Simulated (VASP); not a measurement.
# Hg (I4/mmm) in VASP: notebook

The runs below take Hg through single point, with r2SCAN.

All numbers are computed with VASP 6.6.1; they aren't measurements. Logs are shortened: lines on timing, memory, paths and dates and some standing lists are left out, and cuts for length are marked.

### 1 The cell of the first run

The structure is tetragonal, space group I4/mmm (No. 139). Conventional cell: a = 3.014 Å, b = 3.014 Å, c = 6.027 Å, α = 90.00°, β = 90.00°, γ = 90.00°. Within 4.0 Å of Hg (site symmetry 4/mmm) lie 12 Hg at 3.01 to 3.69 Å.

### 2 Single point, r2SCAN

File POSCAR:

```
Hg
1.0
    0.0000000000      2.1310580592      3.0133160957
    2.1310580592      0.0000000000      3.0133160957
    2.1310580592      2.1310580592      0.0000000000
Hg
1
Direct
    0.0000000000      0.0000000000      0.0000000000
```

File INCAR.step1:

```
PREC = Accurate
ENCUT = 520
ISMEAR = 0
SIGMA = 0.15
LREAL = False
LASPH = True
NELM = 80
NBANDS = 12
GGA = PE
ALGO = Normal
EDIFF = 1E-4
LWAVE = True
LCHARG = False
```

File INCAR.step2:

```
PREC = Accurate
ENCUT = 520
EDIFF = 1E-6
ISMEAR = 0
SIGMA = 0.15
LREAL = False
LASPH = True
NELM = 80
ALGO = Normal
ISIF = 2
LWAVE = False
LCHARG = False
METAGGA = R2SCAN
LMIXTAU = True
NBANDS = 12
ISTART = 1
```

File KPOINTS:

```
regular mesh
0
Gamma
  20 20 20
```

Potentials or basis: VASP PAW PBE potentials, release 64 (Hg).

Run with:

```
$ cat potpaw_PBE.64/Hg/POTCAR > POTCAR
$ cp INCAR.step1 INCAR
$ mpirun -np 1 vasp_std > vasp.out
$ cp INCAR.step2 INCAR
$ mpirun -np 1 vasp_std > vasp.out
```

OUTCAR:

```text
PREC = Accurate
   ENCUT = 520
   EDIFF = 1E-6
   ISMEAR = 0
   LREAL = False
   LASPH = True
   NELM = 80
   ISIF = 2
   METAGGA = R2SCAN
   ISTART = 1

 ion  position               nearest neighbor table
   1  0.000  0.000  0.000-

  LATTYP: Found a body centered tetragonal cell.
 ALAT       =     3.0137712095
 C/A-ratio  =     1.9996979772

  Lattice vectors:

 A1 = (  -2.1310580592,   0.0000000000,   3.0133160957)
 A2 = (   2.1310580592,   0.0000000000,   3.0133160957)
 A3 = (   0.0000000000,   2.1310580592,  -3.0133160957)

Analysis of symmetry for initial positions (statically):
=====================================================================
 Subroutine PRICEL returns:
 Original cell was already a primitive cell.

 Routine SETGRP: Setting up the symmetry group for a
 body centered tetragonal supercell.

 Subroutine GETGRP returns: Found 16 space group operations
 (whereof 16 operations were pure point group operations)
 out of a pool of 16 trial point group operations.

The static configuration has the point symmetry D_4h.

Analysis of symmetry for dynamics (positions and initial velocities):
=====================================================================
 Subroutine PRICEL returns:
 Original cell was already a primitive cell.

 Routine SETGRP: Setting up the symmetry group for a
 body centered tetragonal supercell.

 Subroutine GETGRP returns: Found 16 space group operations
 (whereof 16 operations were pure point group operations)
 out of a pool of 16 trial point group operations.

The dynamic configuration has the point symmetry D_4h.

 Subroutine INISYM returns: Found 16 space group operations
 (whereof 16 operations are pure point group operations),
 and found     1 'primitive' translations

----------------------------------------------------------------------------------------

                                     Primitive cell

  volume of cell :      27.3694

  direct lattice vectors                    reciprocal lattice vectors
     0.000000000  2.131058059  3.013316096    -0.234625236  0.234625236  0.165930153
     2.131058059  0.000000000  3.013316096     0.234625236 -0.234625236  0.165930153
     2.131058059  2.131058059  0.000000000     0.234625236  0.234625236 -0.165930153

  length of vectors
     3.690729243  3.690729243  3.013771210     0.370986278  0.370986278  0.370986278

  position of ions in fractional coordinates (direct lattice)
     0.000000000  0.000000000  0.000000000

  ion indices of the primitive-cell ions
   primitive index   ion index
                 1           1

----------------------------------------------------------------------------------------

 KPOINTS: regular mesh

Automatic generation of k-mesh.
 Grid dimensions read from file:
 generate k-points for:   20   20   20

 Generating k-lattice:

  Cartesian coordinates                     Fractional coordinates (reciprocal lattice)
    -0.011731262  0.011731262  0.008296508     0.050000000  0.000000000  0.000000000
     0.011731262 -0.011731262  0.008296508     0.000000000  0.050000000  0.000000000
     0.011731262  0.011731262 -0.008296508    -0.000000000 -0.000000000  0.050000000

  Length of vectors
     0.018549314  0.018549314  0.018549314

  Shift w.r.t. Gamma in fractional coordinates (k-lattice)
     0.000000000  0.000000000  0.000000000

 Subroutine IBZKPT returns following result:
 ===========================================

 Found    641 irreducible k-points:

 Following reciprocal coordinates:
            Coordinates               Weight
  0.000000  0.000000  0.000000      1.000000
  0.050000  0.000000  0.000000      8.000000
  0.100000  0.000000  0.000000      8.000000
  0.150000  0.000000  0.000000      8.000000
  0.200000  0.000000  0.000000      8.000000
  0.250000  0.000000  0.000000      8.000000
[... 16 lines left out ...]
 -0.400000  0.050000  0.000000      8.000000
 -0.350000  0.050000  0.000000      8.000000
 [... further k-points ...]
   k-points           NKPTS =    641   k-points in BZ     NKDIM =    641   number of bands    NBANDS=     12
   number of dos      NEDOS =    301   number of ions     NIONS =      1
   total plane-waves  NPLWV =  18816
   dimension x,y,z NGX =    28 NGY =   28 NGZ =   24
   dimension x,y,z NGXF=    56 NGYF=   56 NGZF=   48
   ions per type =               1
   NGX,Y,Z   is equivalent  to a cutoff of  12.61, 12.61, 13.24 a.u.
   NGXF,Y,Z  is equivalent  to a cutoff of  25.22, 25.22, 26.48 a.u.
 SYSTEM =  unknown system
   PREC   = accura    normal or accurate (medium, high low for compatibility)
   ISTART =      1    job   : 0-new  1-cont  2-samecut
   ICHARG =      0    charge: 1-file 2-atom 10-const
   ISPIN  =      1    spin polarized calculation?
   LNONCOLLINEAR =      F non collinear calculations
   LSORBIT =      F    spin-orbit coupling
   LASPH  =      T    aspherical Exc in radial PAW
   ENCUT  =  520.0 eV  38.22 Ry    6.18 a.u.   6.86  6.86  5.60*2*pi/ulx,y,z
   NELM   =     80;   NELMIN=  2; NELMDL=  0     # of ELM steps
   EDIFF  = 0.1E-05   stopping-criterion for ELM
   LREAL  =      F    real-space projection
   EDIFFG = 0.1E-04   stopping-criterion for IOM
   NSW    =      0    number of steps for IOM
   IBRION =     -1    ionic relax: 0-MD 1-quasi-New 2-CG
   NFREE  =      0    steps in history (QN), initial steepest desc. (CG)
   ISIF   =      2    stress and relaxation
   ISYM   =      2    0-nonsym 1-usesym 2-fastsym
   POTIM  = 0.5000    time-step for ionic-motion
   TEBEG  =    0.0;   TEEND  =   0.0 temperature during run
   PSTRESS=    0.0 pullay stress
   NELECT =      12.0000    total number of electrons
   NUPDOWN=      -1.0000    fix difference up-down
   EMIN   =  10.00;   EMAX   =-10.00  energy-range for DOS
   EFERMI =   0.00;   METHOD = LEGACY
   ISMEAR =     0;   SIGMA  =   0.15  broadening in eV -4-tet -1-fermi 0-gaus
   EFERMI_NEDOS =   21; number of points for ismear=-14 and -15
   IALGO  =     38    algorithm
   IMIX   =      4    mixing-type and parameters
     AMIX     =   0.40;   BMIX     =  1.00
     AMIX_MAG =   1.60;   BMIX_MAG =  1.00
  volume/ion in A,a.u.               =      27.37       184.70
  Fermi-wavevector in a.u.,A,eV,Ry     =   1.243694  2.350241 21.045144  1.546774
  Thomas-Fermi vector in A             =   2.377993
   LORBIT       =      0    0 simple, 1 ext, 2 COOP (PROOUT), +10 PAW based schemes
   METAGGA = R2SCAN    functional components
   LHFCALC =     F    Hartree Fock is set to
   AEXX    =    0.0000 exact exchange contribution
   IVDW    =     0    specifies the selected vdW correction
   LEPSILON=     F    determine dielectric tensor
   LRPA    =     F    only Hartree local field effects (RPA)
 non-spin polarized calculation
 Gauss-broadening in eV      SIGMA  =   0.15
  energy-cutoff  :      520.00
  volume of cell :       27.37
 maximum number of plane-waves:       759
   NGX = 13   NGY = 13   NGZ = 11

 number of electron      12.0000000 magnetization

 Free energy of the ion-electron system (eV)
  ---------------------------------------------------
  ext. energy  EPLUGINS =         0.00000000
  ---------------------------------------------------
  free energy    TOTEN  =       -49.34442889 eV

  energy without entropy =      -49.34140217  energy(sigma->0) =      -49.34291553

 E-fermi :   1.7297     XC(G=0): -10.5856

 val. band max:        1.7267672649   @ k =  -0.3500   0.4500   0.1000
 cond. band min:       1.7487843598   @ k =   0.5000   0.0500   0.4500
 fundamental gap:      0.0220170949
 Fermi energy:         1.7296523990

 k-point     1 :       0.0000    0.0000    0.0000
  band No.  band energies     occupation
      1      -6.7727      2.00000
      2      -6.3954      2.00000
      3      -5.6101      2.00000
      4      -4.9724      2.00000
      5      -4.9724      2.00000
      6      -4.4738      2.00000
      7      11.9152      0.00000
      8      15.9472      0.00000
      9      15.9472      0.00000
     10      16.7222      0.00000
     11      16.9895      0.00000
     12      17.4023      0.00000

 k-point     2 :       0.0500    0.0000    0.0000
  band No.  band energies     occupation
      1      -6.7140      2.00000
      2      -6.3720      2.00000
      3      -5.5967      2.00000
      4      -4.9906      2.00000
      5      -4.9658      2.00000
      6      -4.4896      2.00000
      7      11.7976      0.00000
      8      15.3233      0.00000
      9      15.9821      0.00000
     10      16.5517      0.00000
     11      17.0910      0.00000
     12      17.2973      0.00000

 k-point     3 :       0.1000    0.0000    0.0000
  band No.  band energies     occupation
      1      -6.5708      2.00000
      2      -6.2728      2.00000
      3      -5.5596      2.00000
      4      -5.0377      2.00000
      5      -4.9471      2.00000
      6      -4.5351      2.00000
      7      11.4566      0.00000
      8      13.8772      0.00000
      9      16.0310      0.00000
     10      16.0831      0.00000
     11      17.1802      0.00000
     12      17.7221      0.00000
[... 286 lines left out ...]
 k-point    23 :      -0.4000    0.0500    0.0000
  band No.  band energies     occupation
      1      -6.2456      2.00000
      2      -5.9022      2.00000
      3      -5.0959      2.00000
      4      -4.6894      2.00000
      5      -4.6462      2.00000
      6      -1.2752      2.00000
      7       2.3587      0.00000
      8       8.6884      0.00000
      9      13.8862      0.00000
     10      17.7660      0.00000
     11      17.7828      0.00000
     12      21.8111      0.00000

 k-point    24 :      -0.3500    0.0500    0.0000
  band No.  band energies     occupation
      1      -6.2482      2.00000
      2      -5.8420      2.00000
      3      -5.0542      2.00000
      4      -4.7582      2.00000
      5      -4.7186      2.00000
      6      -2.3678      2.00000
      7       3.8620      0.00000
      8       9.1131      0.00000
      9      13.8773      0.00000
     10      17.8192      0.00000
     11      17.9748      0.00000
     12      21.1599      0.00000

 [... further k-points ...]

------------------------ aborting loop because EDIFF is reached ----------------------------------------

  FORCE on cell =-STRESS in cart. coord.  units (eV):
  Direction    XX          YY          ZZ          XY          YZ          ZX
  --------------------------------------------------------------------------------------
  -------------------------------------------------------------------------------------
  Total        0.0765305      0.0765305     -0.2185459      0.0000000      0.0000000      0.0000000
  in kB        4.4800211      4.4800211    -12.7934577      0.0000000      0.0000000      0.0000000
  external PRESSURE =      -1.2778052 kB  Pullay stress =       0.0000000 kB

 VOLUME and BASIS-vectors are now :
 -----------------------------------------------------------------------------
  energy-cutoff  :      520.00
  volume of cell :       27.37
      direct lattice vectors                 reciprocal lattice vectors
     0.000000000  2.131058059  3.013316096    -0.234625236  0.234625236  0.165930153
     2.131058059  0.000000000  3.013316096     0.234625236 -0.234625236  0.165930153
     2.131058059  2.131058059  0.000000000     0.234625236  0.234625236 -0.165930153

 POSITION                                       TOTAL-FORCE (eV/Angst)
 -----------------------------------------------------------------------------------
      0.00000      0.00000      0.00000        -0.000000      0.000000      0.000000
 -----------------------------------------------------------------------------------
    total drift:                                0.000000      0.000000     -0.000000

  FREE ENERGIE OF THE ION-ELECTRON SYSTEM (eV)
  ---------------------------------------------------
  free  energy   TOTEN  =       -49.3444288940 eV

  energy  without entropy=      -49.3414021713  energy(sigma->0) =      -49.34291553
```

Wall time 24 min (1 thread of Oxide Virtual Turin-like, shared host); peak memory 0.29 GiB.

What came out:

```yaml
Free_energy: -49.3444 eV
Pressure: -0.1 GPa
Band_gap_on_the_k_mesh: zero (bands 6 and 7 overlap by 3.35 eV)
```

Stress tensor (GPa, compression positive):
```
 0.45  0.00  0.00
 0.00  0.45  0.00
 0.00  0.00 -1.28
```

Caveat: the PAW data sets were made with another functional, which shifts forces and pressure a little; spin-orbit coupling is left out, which moves the levels of the heavy elements.

### 3 Single point, r2SCAN

File POSCAR:

```
Hg
1.0
    0.0000000000      2.5250623701      2.1463030146
    2.5250623701      0.0000000000      2.1463030146
    2.5250623701      2.5250623701      0.0000000000
Hg
1
Direct
    0.0000000000      0.0000000000      0.0000000000
```

File INCAR.step1:

```
SYSTEM = Hg
ALGO = Normal
EDIFF = 1E-4
ENCUT = 520
GGA = PE
ISMEAR = 0
LASPH = .True.
LCHARG = .False.
LREAL = .False.
LWAVE = .True.
NBANDS = 12
NELM = 80
PREC = Accurate
SIGMA = 0.15
```

File INCAR.step2:

```
SYSTEM = Hg
ALGO = Normal
EDIFF = 1E-6
ENCUT = 520
ISIF = 2
ISMEAR = 0
ISTART = 1
LASPH = .True.
LCHARG = .False.
LMIXTAU = .True.
LREAL = .False.
LWAVE = .False.
METAGGA = R2SCAN
NBANDS = 12
NELM = 80
PREC = Accurate
SIGMA = 0.15
```

File KPOINTS:

```
k-points
0
Gamma
  20 20 20
  0 0 0
```

Potentials or basis: VASP PAW PBE potentials, release 64 (Hg).

Run with:

```
$ cat potpaw_PBE.64/Hg/POTCAR > POTCAR
$ cp INCAR.step1 INCAR
$ mpirun -np 1 vasp_std > vasp.out
$ cp INCAR.step2 INCAR
$ mpirun -np 1 vasp_std > vasp.out
```

Wall time 31 min (1 thread of Oxide Virtual Turin-like, shared host); peak memory 0.3 GiB.

It converged, with:

```
Free energy            : -49.3588 eV
Pressure               : -0.1 GPa
Band gap on the k mesh : zero (bands 6 and 7 overlap by 2.18 eV)
```

Stress tensor (GPa, compression positive):
```
 0.13  0.00  0.00
 0.00  0.13  0.00
 0.00  0.00 -0.49
```

Levels at points of the mesh, in eV from the Fermi level:
```tsv
k point	band 4	band 5	band 6	band 7	band 8	band 9
(0.00, 0.00, 0.00)	-6.70	-6.58	-6.25	13.95	14.24	14.24
(0.50, 0.00, 0.00)	-6.17	-5.90	-1.88	-0.76	10.25	11.33
(0.50, 0.50, 0.00)	-5.90	-5.90	1.42	1.84	5.47	5.47
(0.50, 0.00, 0.50)	-6.12	-5.80	-0.86	-0.09	7.56	8.23
```

Caveat: the PAW data sets were made with another functional, which shifts forces and pressure a little; spin-orbit coupling is left out, which moves the levels of the heavy elements.

The gap in the log of VASP goes by the Fermi energy; the results here count the filled bands.